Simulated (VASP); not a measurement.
# Bi (Fm-3m) in VASP: relaxation of cell and atoms with BLYP

Aim: the relaxation of cell and atoms of Bi with BLYP.

Program: VASP 6.6.1. These are calculated values, not measurements. Logs are shortened: lines on timing, memory, paths and dates and some standing lists are left out, and cuts for length are marked.

## 1. The cell of the first run

The structure is cubic, space group Fm-3m (No. 225). The conventional cell has a = 5.032 Å, b = 5.032 Å, c = 5.032 Å, α = 90.00°, β = 90.00°, γ = 90.00°. Bi (site symmetry m-3m) has 12 Bi at 3.56 Å within 4.7 Å.

This isn't the form of Bi at room conditions, which is rhombohedral.

## 2. Relaxation of cell and atoms, BLYP

Contents of INCAR:

```
SYSTEM = Bi
  PREC = Accurate
  ENCUT = 500
  EDIFF = 1E-7
  ISMEAR = -1
  SIGMA = 0.1
  LREAL = .False.
  LASPH = .True.
  NELM = 120
  ALGO = Normal
  ISIF = 3
  LWAVE = .False.
  LCHARG = .False.
  GGA = B5
  ALDAX = 1.0
  AGGAX = 1.0
  AGGAC = 1.0
  ALDAC = 0.0
  IBRION = 2
  NSW = 80
  EDIFFG = -0.01
  GGA_COMPAT = .False.
  NELMIN = 4
```

Contents of KPOINTS:

```
regular mesh
0
Gamma
  11 11 11
  0 0 0
```

Contents of POSCAR:

```
Bi
1.0
    0.0000000000      2.5158775227      2.5158775227
    2.5158775227      0.0000000000      2.5158775227
    2.5158775227      2.5158775227      0.0000000000
Bi
1
Direct
    0.0000000000      0.0000000000      0.0000000000
```

Potentials or basis: VASP PAW PBE potentials, release 64 (Bi_d).

The run is started by

```bash
$ cat potpaw_PBE.64/Bi_d/POTCAR > POTCAR
$ mpirun -np 1 vasp_std > vasp.out
```

OUTCAR:

```text
SYSTEM = Bi
   PREC = Accurate
   ENCUT = 500
   EDIFF = 1E-7
   ISMEAR = -1
   LREAL = .False.
   LASPH = .True.
   NELM = 120
   ISIF = 3
   GGA = B5
   IBRION = 2
   NSW = 80
   EDIFFG = -0.01
   NELMIN = 4

 ion  position               nearest neighbor table
   1  0.000  0.000  0.000-

  LATTYP: Found a face centered cubic cell.
 ALAT       =     5.0317550454

  Lattice vectors:

 A1 = (   0.0000000000,   2.5158775227,   2.5158775227)
 A2 = (   2.5158775227,   0.0000000000,   2.5158775227)
 A3 = (   2.5158775227,   2.5158775227,   0.0000000000)

Analysis of symmetry for initial positions (statically):
=====================================================================
 Subroutine PRICEL returns:
 Original cell was already a primitive cell.

 Routine SETGRP: Setting up the symmetry group for a
 face centered cubic supercell.

 Subroutine GETGRP returns: Found 48 space group operations
 (whereof 48 operations were pure point group operations)
 out of a pool of 48 trial point group operations.

The static configuration has the point symmetry O_h .

Analysis of symmetry for dynamics (positions and initial velocities):
=====================================================================
 Subroutine PRICEL returns:
 Original cell was already a primitive cell.

 Routine SETGRP: Setting up the symmetry group for a
 face centered cubic supercell.

 Subroutine GETGRP returns: Found 48 space group operations
 (whereof 48 operations were pure point group operations)
 out of a pool of 48 trial point group operations.

The dynamic configuration has the point symmetry O_h .

 Subroutine INISYM returns: Found 48 space group operations
 (whereof 48 operations are pure point group operations),
 and found     1 'primitive' translations

----------------------------------------------------------------------------------------

                                     Primitive cell

  volume of cell :      31.8492

  direct lattice vectors                    reciprocal lattice vectors
     0.000000000  2.515877523  2.515877523    -0.198737814  0.198737814  0.198737814
     2.515877523  0.000000000  2.515877523     0.198737814 -0.198737814  0.198737814
     2.515877523  2.515877523  0.000000000     0.198737814  0.198737814 -0.198737814

  length of vectors
     3.557988114  3.557988114  3.557988114     0.344223992  0.344223992  0.344223992

  position of ions in fractional coordinates (direct lattice)
     0.000000000  0.000000000  0.000000000

  ion indices of the primitive-cell ions
   primitive index   ion index
                 1           1

----------------------------------------------------------------------------------------

 KPOINTS: regular mesh

Automatic generation of k-mesh.
 Grid dimensions read from file:
 generate k-points for:   11   11   11

 Generating k-lattice:

  Cartesian coordinates                     Fractional coordinates (reciprocal lattice)
    -0.018067074  0.018067074  0.018067074     0.090909091  0.000000000  0.000000000
     0.018067074 -0.018067074  0.018067074     0.000000000  0.090909091  0.000000000
     0.018067074  0.018067074 -0.018067074     0.000000000  0.000000000  0.090909091

  Length of vectors
     0.031293090  0.031293090  0.031293090

  Shift w.r.t. Gamma in fractional coordinates (k-lattice)
     0.000000000  0.000000000  0.000000000

 Subroutine IBZKPT returns following result:
 ===========================================

 Found     56 irreducible k-points:

 Following reciprocal coordinates:
            Coordinates               Weight
  0.000000  0.000000  0.000000      1.000000
  0.090909  0.000000  0.000000      8.000000
  0.181818  0.000000  0.000000      8.000000
  0.272727  0.000000  0.000000      8.000000
  0.363636  0.000000  0.000000      8.000000
  0.454545  0.000000  0.000000      8.000000
[... 16 lines left out ...]
 -0.272727  0.181818  0.000000     24.000000
 -0.181818  0.181818  0.000000     12.000000
 [... further k-points ...]
   k-points           NKPTS =     56   k-points in BZ     NKDIM =     56   number of bands    NBANDS=     11
   number of dos      NEDOS =    301   number of ions     NIONS =      1
   total plane-waves  NPLWV =  21952
   dimension x,y,z NGX =    28 NGY =   28 NGZ =   28
   dimension x,y,z NGXF=    56 NGYF=   56 NGZF=   56
   ions per type =               1
   NGX,Y,Z   is equivalent  to a cutoff of  13.08, 13.08, 13.08 a.u.
   NGXF,Y,Z  is equivalent  to a cutoff of  26.17, 26.17, 26.17 a.u.
 SYSTEM =  Bi
   PREC   = accura    normal or accurate (medium, high low for compatibility)
   ISTART =      0    job   : 0-new  1-cont  2-samecut
   ICHARG =      2    charge: 1-file 2-atom 10-const
   ISPIN  =      1    spin polarized calculation?
   LNONCOLLINEAR =      F non collinear calculations
   LSORBIT =      F    spin-orbit coupling
   LASPH  =      T    aspherical Exc in radial PAW
   ENCUT  =  500.0 eV  36.75 Ry    6.06 a.u.   6.49  6.49  6.49*2*pi/ulx,y,z
   NELM   =    120;   NELMIN=  4; NELMDL= -5     # of ELM steps
   EDIFF  = 0.1E-06   stopping-criterion for ELM
   LREAL  =      F    real-space projection
   EDIFFG = -.1E-01   stopping-criterion for IOM
   NSW    =     80    number of steps for IOM
   IBRION =      2    ionic relax: 0-MD 1-quasi-New 2-CG
   NFREE  =      1    steps in history (QN), initial steepest desc. (CG)
   ISIF   =      3    stress and relaxation
   ISYM   =      2    0-nonsym 1-usesym 2-fastsym
   POTIM  = 0.5000    time-step for ionic-motion
   TEBEG  =    0.0;   TEEND  =   0.0 temperature during run
   PSTRESS=    0.0 pullay stress
   NELECT =      15.0000    total number of electrons
   NUPDOWN=      -1.0000    fix difference up-down
   EMIN   =  10.00;   EMAX   =-10.00  energy-range for DOS
   EFERMI =   0.00;   METHOD = LEGACY
   ISMEAR =    -1;   SIGMA  =   0.10  broadening in eV -4-tet -1-fermi 0-gaus
   EFERMI_NEDOS =   21; number of points for ismear=-14 and -15
   IALGO  =     38    algorithm
   IMIX   =      4    mixing-type and parameters
     AMIX     =   0.40;   BMIX     =  1.00
     AMIX_MAG =   1.60;   BMIX_MAG =  1.00
  volume/ion in A,a.u.               =      31.85       214.93
  Fermi-wavevector in a.u.,A,eV,Ry     =   1.273715  2.406973 22.073427  1.622351
  Thomas-Fermi vector in A             =   2.406523
   LORBIT       =      0    0 simple, 1 ext, 2 COOP (PROOUT), +10 PAW based schemes
   GGA     = B5    functional components
   LHFCALC =     F    Hartree Fock is set to
   AEXX    =    0.0000 exact exchange contribution
   IVDW    =     0    specifies the selected vdW correction
   LEPSILON=     F    determine dielectric tensor
   LRPA    =     F    only Hartree local field effects (RPA)
 conjugate gradient relaxation of ions
 non-spin polarized calculation
  energy-cutoff  :      500.00
  volume of cell :       31.85
 maximum number of plane-waves:       869
 NGX is ok and might be reduce to    28

--------------------------------------- Ionic step        1  -------------------------------------------

 number of electron      15.0000000 magnetization

 Free energy of the ion-electron system (eV)
  ---------------------------------------------------
  ext. energy  EPLUGINS =         0.00000000
  ---------------------------------------------------
  free energy    TOTEN  =        -2.88709833 eV

  energy without entropy =       -2.85653114  energy(sigma->0) =       -2.87181474

------------------------ aborting loop because EDIFF is reached ----------------------------------------

  FORCE on cell =-STRESS in cart. coord.  units (eV):
  Direction    XX          YY          ZZ          XY          YZ          ZX
  --------------------------------------------------------------------------------------
  -------------------------------------------------------------------------------------
  Total        0.8285959      0.8285959      0.8285959      0.0000000      0.0000000      0.0000000
  in kB       41.6826054     41.6826054     41.6826054      0.0000000      0.0000000      0.0000000
  external PRESSURE =      41.6826054 kB  Pullay stress =       0.0000000 kB

 VOLUME and BASIS-vectors are now :
 -----------------------------------------------------------------------------
  energy-cutoff  :      500.00
  volume of cell :       31.85
      direct lattice vectors                 reciprocal lattice vectors
     0.000000000  2.515877523  2.515877523    -0.198737814  0.198737814  0.198737814
     2.515877523  0.000000000  2.515877523     0.198737814 -0.198737814  0.198737814
     2.515877523  2.515877523  0.000000000     0.198737814  0.198737814 -0.198737814
[... 36 lines left out ...]
 POSITION                                       TOTAL-FORCE (eV/Angst)
 -----------------------------------------------------------------------------------
      2.61645      2.61645      5.23289         0.000000      0.000000     -0.000000
 -----------------------------------------------------------------------------------
    total drift:                                0.000000      0.000000      0.000000

  FREE ENERGIE OF THE ION-ELECTRON SYSTEM (eV)
  ---------------------------------------------------
  free  energy   TOTEN  =        -2.9168965217 eV

  energy  without entropy=       -2.8844935088  energy(sigma->0) =       -2.90069502

--------------------------------------- Ionic step        3  -------------------------------------------

 number of electron      15.0000005 magnetization

 Free energy of the ion-electron system (eV)
  ---------------------------------------------------
  ext. energy  EPLUGINS =         0.00000000
  ---------------------------------------------------
  free energy    TOTEN  =        -2.92117634 eV

  energy without entropy =       -2.88942055  energy(sigma->0) =       -2.90529845

 E-fermi :   7.2075     XC(G=0):  -9.1754

 val. band max:        7.1956767150   @ k =  -0.2727   0.1818   0.0000
 cond. band min:       7.2229760145   @ k =   0.4545   0.2727   0.0909
 fundamental gap:      0.0272992995
 Fermi energy:         7.2074907177

 k-point     1 :       0.0000    0.0000    0.0000
  band No.  band energies     occupation
      1     -15.7704      2.00000
      2     -15.7704      2.00000
      3     -15.7704      2.00000
      4     -15.7220      2.00000
      5     -15.7220      2.00000
      6      -5.7570      2.00000
      7      11.2786      0.00000
      8      11.2786      0.00000
      9      11.2786      0.00000
     10      15.2890      0.00000
     11      16.6073      0.00000

 k-point     2 :       0.0909    0.0000    0.0000
  band No.  band energies     occupation
      1     -15.7693      2.00000
      2     -15.7660      2.00000
      3     -15.7660      2.00000
      4     -15.7217      2.00000
      5     -15.7217      2.00000
      6      -5.6353      2.00000
      7       9.9936      0.00000
      8      11.1453      0.00000
      9      11.1453      0.00000
     10      15.5843      0.00000
     11      16.4769      0.00000
[... 295 lines left out ...]
 k-point    24 :      -0.1818    0.1818    0.0000
  band No.  band energies     occupation
      1     -15.7608      2.00000
      2     -15.7554      2.00000
      3     -15.7350      2.00000
      4     -15.7287      2.00000
      5     -15.6905      2.00000
      6      -4.5399      2.00000
      7       6.0139      1.99999
      8       7.9102      0.00177
      9      10.7500      0.00000
     10      15.7608      0.00000
     11      16.6730      0.00000

 [... further k-points ...]

------------------------ aborting loop because EDIFF is reached ----------------------------------------

  FORCE on cell =-STRESS in cart. coord.  units (eV):
  Direction    XX          YY          ZZ          XY          YZ          ZX
  --------------------------------------------------------------------------------------
  -------------------------------------------------------------------------------------
  Total        0.0025667      0.0025667      0.0025667     -0.0000000     -0.0000000     -0.0000000
  in kB        0.1185693      0.1185693      0.1185693     -0.0000000     -0.0000000     -0.0000000
  external PRESSURE =       0.1185693 kB  Pullay stress =       0.0000000 kB

 VOLUME and BASIS-vectors are now :
 -----------------------------------------------------------------------------
  energy-cutoff  :      500.00
  volume of cell :       34.68
      direct lattice vectors                 reciprocal lattice vectors
     0.000000000  2.588372799  2.588372799    -0.193171556  0.193171556  0.193171556
     2.588372799  0.000000000  2.588372799     0.193171556 -0.193171556  0.193171556
     2.588372799  2.588372799 -0.000000000     0.193171556  0.193171556 -0.193171556

 POSITION                                       TOTAL-FORCE (eV/Angst)
 -----------------------------------------------------------------------------------
      0.00000      0.00000     -0.00000        -0.000000      0.000000      0.000000
 -----------------------------------------------------------------------------------
    total drift:                               -0.000000     -0.000000     -0.000000

  FREE ENERGIE OF THE ION-ELECTRON SYSTEM (eV)
  ---------------------------------------------------
  free  energy   TOTEN  =        -2.9211763431 eV

  energy  without entropy=       -2.8894205489  energy(sigma->0) =       -2.90529845

 reached required accuracy - stopping structural energy minimisation
```

Run time: 83 s. Hardware: 1 thread of Intel Xeon 8481C, shared host; peak memory 0.17 GiB.

Results:

```
Free energy                           : -2.9212 eV
Relaxed volume                        : 34.68 Å³/atom
Relaxed cell                          : a = 3.661 Å, b = 3.661 Å, c = 3.661 Å, α = 60.00°, β = 60.00°, γ = 60.00°
Space group after relaxing (to 0.1 Å) : Fm-3m (No. 225)
Energy gained by relaxing             : 34.1 meV/atom
Ionic steps                           : 3
Pressure after relaxing               : 0.0 GPa
Band gap on the k mesh                : zero (an odd number of electrons rules out a gap without spin polarisation)
```

The path:
```
step  energy change (eV)  largest force (eV/Å)  pressure (GPa)  volume (Å³)
   1              0.0000                0.0000            4.17        31.85
   2             -0.0298                0.0000           -1.19        35.82
   3             -0.0341                0.0000            0.01        34.68
```

Final structure:
```
CELL_PARAMETERS angstrom
0.00000 2.58837 2.58837
2.58837 0.00000 2.58837
2.58837 2.58837 0.00000
ATOMIC_POSITIONS crystal
Bi 0.00000 0.00000 0.00000
```

Caveat: the PAW data sets were made with another functional, which shifts forces and pressure a little; spin-orbit coupling is left out, which moves the levels of the heavy elements.

The gap in the log of VASP goes by the Fermi energy; the results here count the filled bands.